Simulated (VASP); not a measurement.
# Ho3F2 (P-3m1) in VASP: relaxation of cell and atoms with PBE

Aim: the relaxation of cell and atoms of Ho3F2 with PBE.

All numbers are computed with VASP 6.6.1; they aren't measurements. Logs are shortened: lines on timing, memory, paths and dates and some standing lists are left out, and cuts for length are marked.

### 1 The cell of the first run

It takes space group P-3m1 (No. 164, trigonal). The conventional cell has a = 3.794 Å, b = 3.794 Å, c = 9.047 Å, α = 90.00°, β = 90.00°, γ = 120.00°. Ho (site symmetry -3m) has 6 F at 2.28 Å within 3.0 Å. Ho (site symmetry 3m) has 1 F at 2.44 Å within 3.2 Å. Within 3.0 Å of F (site symmetry 3m) lie 4 Ho at 2.28 to 2.44 Å and 3 F at 2.54 Å.

The cell was generated, and may not be a known phase.

### 2 Relaxation of cell and atoms, PBE

INCAR reads:

```
  PREC = Accurate
  ENCUT = 600
  EDIFF = 1E-7
  ISMEAR = 0
  SIGMA = 0.1
  LREAL = F
  LASPH = T
  NELM = 200
  ALGO = Normal
  ISIF = 3
  LWAVE = F
  LCHARG = F
  GGA = PE
  IBRION = 2
  NSW = 100
  EDIFFG = -0.01
  GGA_COMPAT = F
  NELMIN = 4
  LMAXMIX = 6
```

KPOINTS reads:

```
Automatic mesh
0
Gamma
  12 12 4
```

POSCAR reads:

```
Ho3F2
1.0
    3.7942618574      0.0000000000      0.0000000000
   -1.8971309287      3.2859271571      0.0000000000
    0.0000000000      0.0000000000      9.0468221881
Ho F
3 2
Direct
    0.0000000000      0.0000000000      0.0000000000
    0.3333333333      0.6666666667      0.6588787161
    0.6666666667      0.3333333333      0.3411212839
    0.3333333333      0.6666666667      0.9290182198
    0.6666666667      0.3333333333      0.0709817802
```

Potentials or basis: VASP PAW PBE potentials, release 64 (Ho_3, F), 4f in core.

Run with:

```console
cat potpaw_PBE.64/Ho_3/POTCAR potpaw_PBE.64/F/POTCAR > POTCAR
mpirun -np 1 vasp_std > vasp.out
```

OUTCAR:

```text
PREC = Accurate
   ENCUT = 600
   EDIFF = 1E-7
   ISMEAR = 0
   LREAL = F
   LASPH = T
   NELM = 200
   ISIF = 3
   GGA = PE
   IBRION = 2
   NSW = 100
   EDIFFG = -0.01
   NELMIN = 4

 ion  position               nearest neighbor table
   1  0.000  0.000  0.000-   4 2.28   5 2.28   4 2.28   5 2.28   5 2.28   4 2.28   2 3.78   3 3.78
                             2 3.78   3 3.78   2 3.78   3 3.78
   2  0.333  0.667  0.659-   4 2.44   3 3.61   3 3.61   3 3.61   1 3.78   1 3.78   1 3.78
   3  0.667  0.333  0.341-   5 2.44   2 3.61   2 3.61   2 3.61   1 3.78   1 3.78   1 3.78
   4  0.333  0.667  0.929-   1 2.28   1 2.28   1 2.28   2 2.44
   5  0.667  0.333  0.071-   1 2.28   1 2.28   1 2.28   3 2.44

  LATTYP: Found a hexagonal cell.
 ALAT       =     3.7942618574
 C/A-ratio  =     2.3843431287

  Lattice vectors:

 A1 = (   3.7942618574,   0.0000000000,   0.0000000000)
 A2 = (  -1.8971309287,   3.2859271571,   0.0000000000)
 A3 = (   0.0000000000,   0.0000000000,   9.0468221881)

Analysis of symmetry for initial positions (statically):
=====================================================================
 Subroutine PRICEL returns:
 Original cell was already a primitive cell.

 Routine SETGRP: Setting up the symmetry group for a
 hexagonal supercell.

 Subroutine GETGRP returns: Found 12 space group operations
 (whereof 12 operations were pure point group operations)
 out of a pool of 24 trial point group operations.

The static configuration has the point symmetry D_3d.

Analysis of symmetry for dynamics (positions and initial velocities):
=====================================================================
 Subroutine PRICEL returns:
 Original cell was already a primitive cell.

 Routine SETGRP: Setting up the symmetry group for a
 hexagonal supercell.

 Subroutine GETGRP returns: Found 12 space group operations
 (whereof 12 operations were pure point group operations)
 out of a pool of 24 trial point group operations.

The dynamic configuration has the point symmetry D_3d.

 Subroutine INISYM returns: Found 12 space group operations
 (whereof 12 operations are pure point group operations),
 and found     1 'primitive' translations

----------------------------------------------------------------------------------------

[... 103 lines left out ...]
   NFREE  =      1    steps in history (QN), initial steepest desc. (CG)
   ISIF   =      3    stress and relaxation
   ISYM   =      2    0-nonsym 1-usesym 2-fastsym
   POTIM  = 0.5000    time-step for ionic-motion
   TEBEG  =    0.0;   TEEND  =   0.0 temperature during run
   PSTRESS=    0.0 pullay stress
   NELECT =      41.0000    total number of electrons
   NUPDOWN=      -1.0000    fix difference up-down
   EMIN   =  10.00;   EMAX   =-10.00  energy-range for DOS
   EFERMI =   0.00;   METHOD = LEGACY
   ISMEAR =     0;   SIGMA  =   0.10  broadening in eV -4-tet -1-fermi 0-gaus
   EFERMI_NEDOS =   21; number of points for ismear=-14 and -15
   IALGO  =     38    algorithm
   IMIX   =      4    mixing-type and parameters
     AMIX     =   0.40;   BMIX     =  1.00
     AMIX_MAG =   1.60;   BMIX_MAG =  1.00
  volume/ion in A,a.u.               =      22.56       152.23
  Fermi-wavevector in a.u.,A,eV,Ry     =   1.168357  2.207875 18.572753  1.365059
  Thomas-Fermi vector in A             =   2.304845
   LORBIT       =      0    0 simple, 1 ext, 2 COOP (PROOUT), +10 PAW based schemes
   GGA     = PE    functional components
   LHFCALC =     F    Hartree Fock is set to
   AEXX    =    0.0000 exact exchange contribution
   IVDW    =     0    specifies the selected vdW correction
   LEPSILON=     F    determine dielectric tensor
   LRPA    =     F    only Hartree local field effects (RPA)
 conjugate gradient relaxation of ions
 non-spin polarized calculation
 Gauss-broadening in eV      SIGMA  =   0.10
  energy-cutoff  :      600.00
  volume of cell :      112.79
 maximum number of plane-waves:      3816
   NGX = 15   NGY = 15   NGZ = 37

--------------------------------------- Ionic step        1  -------------------------------------------

 number of electron      41.0000012 magnetization

 Free energy of the ion-electron system (eV)
  ---------------------------------------------------
  ext. energy  EPLUGINS =         0.00000000
  ---------------------------------------------------
  free energy    TOTEN  =       -27.15702891 eV

  energy without entropy =      -27.13961547  energy(sigma->0) =      -27.14832219

------------------------ aborting loop because EDIFF is reached ----------------------------------------

  FORCE on cell =-STRESS in cart. coord.  units (eV):
  Direction    XX          YY          ZZ          XY          YZ          ZX
  --------------------------------------------------------------------------------------
  -------------------------------------------------------------------------------------
  Total        0.5354820      0.5354820      0.2665245      0.0000000      0.0000000      0.0000000
  in kB        7.6063127      7.6063127      3.7858762      0.0000000      0.0000000      0.0000000
  external PRESSURE =       6.3328339 kB  Pullay stress =       0.0000000 kB
[... 182 lines left out ...]
--------------------------------------- Ionic step        6  -------------------------------------------

 number of electron      41.0000007 magnetization

 Free energy of the ion-electron system (eV)
  ---------------------------------------------------
  ext. energy  EPLUGINS =         0.00000000
  ---------------------------------------------------
  free energy    TOTEN  =       -27.15940024 eV

  energy without entropy =      -27.14195097  energy(sigma->0) =      -27.15067560

 E-fermi :   3.5860     XC(G=0):  -9.7690

 val. band max:        3.5835004230   @ k =   0.2500   0.2500   0.5000
 cond. band min:       3.5887298756   @ k =   0.3333   0.0000   0.2500
 fundamental gap:      0.0052294527
 Fermi energy:         3.5859964719

 k-point     1 :       0.0000    0.0000    0.0000
  band No.  band energies     occupation
      1     -24.1258      2.00000
      2     -23.7889      2.00000
      3     -22.1273      2.00000
      4     -22.1273      2.00000
      5     -21.4193      2.00000
      6     -21.0690      2.00000
[... 637 lines left out ...]
     23       5.0355      0.00000
     24       5.1569      0.00000

 [... further k-points ...]

------------------------ aborting loop because EDIFF is reached ----------------------------------------

  FORCE on cell =-STRESS in cart. coord.  units (eV):
  Direction    XX          YY          ZZ          XY          YZ          ZX
  --------------------------------------------------------------------------------------
  -------------------------------------------------------------------------------------
  Total       -0.0021037     -0.0021037      0.0394835     -0.0000000      0.0000000      0.0000000
  in kB       -0.0296315     -0.0296315      0.5561493     -0.0000000      0.0000000      0.0000000
  external PRESSURE =       0.1656288 kB  Pullay stress =       0.0000000 kB
[... 20 lines left out ...]
  FREE ENERGIE OF THE ION-ELECTRON SYSTEM (eV)
  ---------------------------------------------------
  free  energy   TOTEN  =       -27.1594002395 eV

  energy  without entropy=      -27.1419509661  energy(sigma->0) =      -27.15067560

 reached required accuracy - stopping structural energy minimisation
```

OSZICAR:

```text
N       E                     dE             d eps       ncg     rms          rms(c)
DAV:   1     0.570279899679E+03    0.57028E+03   -0.18498E+04  3664   0.179E+03
DAV:   2     0.786794032100E+02   -0.49160E+03   -0.48770E+03  5104   0.817E+02
DAV:   3    -0.208300435291E+02   -0.99509E+02   -0.98633E+02  6080   0.275E+02
[... 51 lines left out ...]
DAV:   3    -0.271594187928E+02    0.41888E-04   -0.13436E-04  5480   0.112E-01    0.329E-02
DAV:   4    -0.271593999292E+02    0.18864E-04   -0.43757E-05  5656   0.684E-02    0.115E-02
DAV:   5    -0.271593999344E+02   -0.52023E-08   -0.69183E-06  5072   0.220E-02    0.676E-03
DAV:   6    -0.271594002499E+02   -0.31549E-06   -0.16076E-06  5512   0.127E-02    0.239E-03
DAV:   7    -0.271594002395E+02    0.10351E-07   -0.13414E-07  3000   0.474E-03
   6 F= -.27159400E+02 E0= -.27150676E+02  d E =-.941931E-04
```

CONTCAR:

```text
Ho3F2
   1.00000000000000
     3.8093809986550453    0.0000000000000000    0.0000000000000000
    -1.9046904993275227    3.2990207175100505   -0.0000000000000000
     0.0000000000000000   -0.0000000000000000    9.0509684378269561
  Ho              F
     3     2
Direct
     0.0000000000000000    0.0000000000000000    0.0000000000000000
     0.3333333332999970    0.6666666667000030    0.6583622529668202
     0.6666666667000030    0.3333333332999970    0.3416377470331800
     0.3333333332999970    0.6666666667000030    0.9289338040741121
     0.6666666667000030    0.3333333332999970    0.0710661959258881

  0.00000000E+00  0.00000000E+00  0.00000000E+00
  0.00000000E+00  0.00000000E+00  0.00000000E+00
  0.00000000E+00  0.00000000E+00  0.00000000E+00
  0.00000000E+00  0.00000000E+00  0.00000000E+00
  0.00000000E+00  0.00000000E+00  0.00000000E+00
```

Run time: 12 min. Hardware: 1 thread of Intel Xeon Platinum 8259CL at 2.50GHz (Skylake/Cascade Lake), shared host; peak memory 0.38 GiB.

What came out:

| Quantity | Value |
| --- | --- |
| Free energy | -27.1594 eV |
| Relaxed volume | 22.75 Å³/atom |
| Relaxed cell | a = 3.809 Å, b = 3.809 Å, c = 9.051 Å, α = 90.00°, β = 90.00°, γ = 120.00° |
| Space group after relaxing (to 0.1 Å) | P-3m1 (No. 164) |
| Energy gained by relaxing | 0.5 meV/atom |
| Ionic steps | 6 |
| Pressure after relaxing | 0.0 GPa |
| Largest force after relaxing | 0.003 eV/Å |
| Band gap on the k mesh | zero (an odd number of electrons rules out a gap without spin polarisation) |

Forces in eV/Å, atoms in the order of the input:
```
Ho   0.000  0.000  0.000
Ho   0.000  0.000 -0.003
Ho   0.000  0.000  0.003
F    0.000  0.000 -0.001
F    0.000  0.000  0.001
```

Step by step:
```csv
step,energy change (eV),largest force (eV/Å),pressure (GPa),volume (Å³)
1,0.0000,0.0303,0.63,112.79
2,-0.0019,0.0173,-0.27,114.25
3,-0.0023,0.0209,-0.02,113.83
4,-0.0023,0.0212,0.01,113.81
5,-0.0023,0.0167,0.00,113.80
6,-0.0024,0.0033,0.02,113.75
```

Final structure:
```
CELL_PARAMETERS angstrom
3.80938 0.00000 0.00000
-1.90469 3.29902 0.00000
0.00000 0.00000 9.05097
ATOMIC_POSITIONS crystal
Ho 0.00000 0.00000 0.00000
Ho 0.33333 0.66667 0.65836
Ho 0.66667 0.33333 0.34164
F 0.33333 0.66667 0.92893
F 0.66667 0.33333 0.07107
```

Caveat: spin-orbit coupling is left out, which moves the levels of the heavy elements; the 4f electrons are frozen in the core, so they carry no moment and show no levels; the run has no spin polarisation. Spin polarisation is off, so any magnetic state and its effect on volume and gap are missing.
